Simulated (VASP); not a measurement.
# Mg4Ge3N (P6_3/mmc) in VASP: a series of runs, part 2 of 2

VASP 6.6.1. The steps go on from the part before.

**3. Single point, PBE**

This run uses another cell than the first one, of 17.25 Å³/atom.

INCAR

```
SYSTEM = Mg4Ge3N
ALGO = Normal
EDIFF = 1E-6
ENCUT = 520
GGA = PE
ISIF = 2
ISMEAR = 0
LASPH = .True.
LCHARG = .False.
LREAL = Auto
LWAVE = .False.
NBANDS = 69
NELM = 60
PREC = Accurate
SIGMA = 0.1
```

KPOINTS

```
k-points
0
Gamma
  12 12 1
  0 0 0
```

POSCAR

```
Mg4Ge3N
1.0
    3.1585469560      0.0000000000      0.0000000000
   -1.5792734780      2.7353819030      0.0000000000
    0.0000000000      0.0000000000     31.9529161038
Mg Ge N
8 6 2
Direct
    0.0000000000      0.0000000000      0.7878972437
    0.0000000000      0.0000000000      0.7121027563
    0.6666666667      0.3333333333      0.9304840350
    0.3333333333      0.6666666667      0.0695159650
    0.0000000000      0.0000000000      0.2878972437
    0.0000000000      0.0000000000      0.2121027563
    0.6666666667      0.3333333333      0.5695159650
    0.3333333333      0.6666666667      0.4304840350
    0.3333333333      0.6666666667      0.6378579138
    0.3333333333      0.6666666667      0.8621420862
    0.0000000000      0.0000000000      0.0000000000
    0.6666666667      0.3333333333      0.1378579138
    0.6666666667      0.3333333333      0.3621420862
    0.0000000000      0.0000000000      0.5000000000
    0.6666666667      0.3333333333      0.7500000000
    0.3333333333      0.6666666667      0.2500000000
```

Potentials or basis: VASP PAW PBE potentials, release 64 (Mg, Ge_d, N).

Launch:

```console
$ cat potpaw_PBE.64/Mg/POTCAR potpaw_PBE.64/Ge_d/POTCAR potpaw_PBE.64/N/POTCAR > POTCAR
$ mpirun -np 1 vasp_std > vasp.out
```

OUTCAR:

```text
SYSTEM = Mg4Ge3N
   EDIFF = 1E-6
   ENCUT = 520
   GGA = PE
   ISIF = 2
   ISMEAR = 0
   LASPH = .True.
   LREAL = Auto
   NELM = 60
   PREC = Accurate

 ion  position               nearest neighbor table
   1  0.000  0.000  0.788-  15 2.19  15 2.19  15 2.19   2 2.42  10 2.99  10 2.99  10 2.99
   2  0.000  0.000  0.712-  15 2.19  15 2.19  15 2.19   1 2.42   9 2.99   9 2.99   9 2.99
   3  0.667  0.333  0.930-  10 2.85  10 2.85  10 2.85  11 2.87  11 2.87  11 2.87
   4  0.333  0.667  0.070-  12 2.85  12 2.85  12 2.85  11 2.87  11 2.87  11 2.87
   5  0.000  0.000  0.288-  16 2.19  16 2.19  16 2.19   6 2.42  13 2.99  13 2.99  13 2.99
   6  0.000  0.000  0.212-  16 2.19  16 2.19  16 2.19   5 2.42  12 2.99  12 2.99  12 2.99
   7  0.667  0.333  0.570-   9 2.85   9 2.85   9 2.85  14 2.87  14 2.87  14 2.87
   8  0.333  0.667  0.430-  13 2.85  13 2.85  13 2.85  14 2.87  14 2.87  14 2.87
   9  0.333  0.667  0.638-   7 2.85   7 2.85   7 2.85   2 2.99   2 2.99   2 2.99
  10  0.333  0.667  0.862-   3 2.85   3 2.85   3 2.85   1 2.99   1 2.99   1 2.99
  11  0.000  0.000  0.000-   3 2.87   4 2.87   3 2.87   4 2.87   3 2.87   4 2.87
  12  0.667  0.333  0.138-   4 2.85   4 2.85   4 2.85   6 2.99   6 2.99   6 2.99
  13  0.667  0.333  0.362-   8 2.85   8 2.85   8 2.85   5 2.99   5 2.99   5 2.99
  14  0.000  0.000  0.500-   7 2.87   8 2.87   7 2.87   8 2.87   7 2.87   8 2.87
  15  0.667  0.333  0.750-   1 2.19   2 2.19   1 2.19   2 2.19   1 2.19   2 2.19
  16  0.333  0.667  0.250-   5 2.19   6 2.19   5 2.19   6 2.19   5 2.19   6 2.19

  LATTYP: Found a hexagonal cell.
 ALAT       =     3.1585469560
 C/A-ratio  =    10.1163340450

  Lattice vectors:

 A1 = (   3.1585469560,   0.0000000000,   0.0000000000)
 A2 = (  -1.5792734780,   2.7353819030,   0.0000000000)
 A3 = (   0.0000000000,   0.0000000000,  31.9529161038)

Analysis of symmetry for initial positions (statically):
=====================================================================
 Subroutine PRICEL returns:
 Original cell was already a primitive cell.

 Routine SETGRP: Setting up the symmetry group for a
 hexagonal supercell.

 Subroutine GETGRP returns: Found 24 space group operations
 (whereof 12 operations were pure point group operations)
 out of a pool of 24 trial point group operations.

The static configuration has the point symmetry D_3d.
 The point group associated with its full space group is D_6h.

Analysis of symmetry for dynamics (positions and initial velocities):
[... 167 lines left out ...]
  energy-cutoff  :      520.00
  volume of cell :      276.07
 maximum number of plane-waves:      7478
 NGX is ok and might be reduce to    24

 number of electron     110.0000013 magnetization

 Free energy of the ion-electron system (eV)
  ---------------------------------------------------
  ext. energy  EPLUGINS =         0.00000000
  ---------------------------------------------------
  free energy    TOTEN  =       -58.56371270 eV

  energy without entropy =      -58.53818004  energy(sigma->0) =      -58.55094637

 E-fermi :   4.6342     XC(G=0): -10.1182

 val. band max:        4.6335742468   @ k =   0.0833   0.0833   0.0000
 cond. band min:       4.6356427126   @ k =   0.0833   0.0000   0.0000
 fundamental gap:      0.0020684658
 Fermi energy:         4.6341825998

 k-point     1 :       0.0000    0.0000    0.0000
  band No.  band energies     occupation
      1     -19.8836      2.00000
      2     -19.8836      2.00000
      3     -19.8836      2.00000
      4     -19.8836      2.00000
      5     -19.7680      2.00000
      6     -19.7680      2.00000
[... 1319 lines left out ...]
     66       7.1393      0.00000
     67       7.1657      0.00000
 [bands above 67 left out]

------------------------ aborting loop because EDIFF is reached ----------------------------------------

  FORCE on cell =-STRESS in cart. coord.  units (eV):
  Direction    XX          YY          ZZ          XY          YZ          ZX
  --------------------------------------------------------------------------------------
  -------------------------------------------------------------------------------------
  Total       -0.2903835     -0.2903835     -0.4625368     -0.0000000     -0.0000000      0.0000000
  in kB       -1.6852594     -1.6852594     -2.6843617     -0.0000000     -0.0000000      0.0000000
  external PRESSURE =      -2.0182935 kB  Pullay stress =       0.0000000 kB

 VOLUME and BASIS-vectors are now :
 -----------------------------------------------------------------------------
  energy-cutoff  :      520.00
  volume of cell :      276.07
      direct lattice vectors                 reciprocal lattice vectors
     3.158546956  0.000000000  0.000000000     0.316601277  0.182789833  0.000000000
    -1.579273478  2.735381903  0.000000000     0.000000000  0.365579665  0.000000000
     0.000000000  0.000000000 31.952916104     0.000000000  0.000000000  0.031296048

 POSITION                                       TOTAL-FORCE (eV/Angst)
 -----------------------------------------------------------------------------------
      0.00000      0.00000     25.17561        -0.000000     -0.000000     -0.017435
      0.00000      0.00000     22.75376         0.000000     -0.000000      0.017435
      1.57927      0.91179     29.73168        -0.000000     -0.000000      0.002868
     -0.00000      1.82359      2.22124         0.000000      0.000000     -0.002868
      0.00000      0.00000      9.19916        -0.000000      0.000000     -0.017435
      0.00000      0.00000      6.77730         0.000000     -0.000000      0.017435
[... 8 lines left out ...]
      1.57927      0.91179     23.96469         0.000000     -0.000000      0.000000
     -0.00000      1.82359      7.98823         0.000000      0.000000      0.000000
 -----------------------------------------------------------------------------------
    total drift:                               -0.000000      0.000000     -0.000000

  FREE ENERGIE OF THE ION-ELECTRON SYSTEM (eV)
  ---------------------------------------------------
  free  energy   TOTEN  =       -58.5637127011 eV

  energy  without entropy=      -58.5381800404  energy(sigma->0) =      -58.55094637
```

stdout:

```text
POSCAR found type information on POSCAR MgGeN
 POSCAR found :  3 types and      16 ions
 scaLAPACK will be used
 LDA part: xc-table for (Slater+PW92), standard interpolation
 POSCAR, INCAR and KPOINTS ok, starting setup
 FFT: planning ... GRIDC
 FFT: planning ... GRID_SOFT
 FFT: planning ... GRID
 WAVECAR not read
 entering main loop
```

Run time: 10 min. Hardware: 1 thread of Intel Xeon Platinum 8259CL at 2.50GHz (Skylake/Cascade Lake), shared host; peak memory 0.51 GiB.

What came out:

| Item | Value |
| --- | --- |
| Free energy | -58.5637 eV |
| Pressure | -0.2 GPa |
| Largest force | 0.017 eV/Å |
| Band gap on the k mesh | zero (bands 55 and 56 overlap by 5.49 eV) |

Forces in eV/Å, atoms in the order of the input:
```
Mg   0.000  0.000 -0.017
Mg   0.000  0.000  0.017
Mg   0.000  0.000  0.003
Mg   0.000  0.000 -0.003
Mg   0.000  0.000 -0.017
Mg   0.000  0.000  0.017
Mg   0.000  0.000 -0.003
Mg   0.000  0.000  0.003
Ge   0.000  0.000  0.006
Ge   0.000  0.000 -0.006
Ge   0.000  0.000  0.000
Ge   0.000  0.000  0.006
Ge   0.000  0.000 -0.006
Ge   0.000  0.000  0.000
N    0.000  0.000  0.000
N    0.000  0.000  0.000
```

Stress tensor (GPa, compression positive):
```
-0.17  0.00  0.00
 0.00 -0.17  0.00
 0.00  0.00 -0.27
```

Levels at points of the mesh, in eV from the Fermi level:
| k point | band 52 | band 53 | band 54 | band 55 | band 56 | band 57 | band 58 | band 59 | band 60 | band 61 |
| --- | --- | --- | --- | --- | --- | --- | --- | --- | --- | --- |
| (0.00, 0.00, 0.00) | 0.52 | 1.53 | 2.87 | 3.75 | 5.39 | 5.66 | 5.98 | 5.98 | 5.98 | 5.98 |
| (0.50, 0.00, 0.00) | -1.27 | -0.65 | -0.63 | -0.63 | -0.55 | 0.95 | 1.00 | 1.80 | 2.10 | 2.21 |

The gap in the log of VASP goes by the Fermi energy; the results here count the filled bands.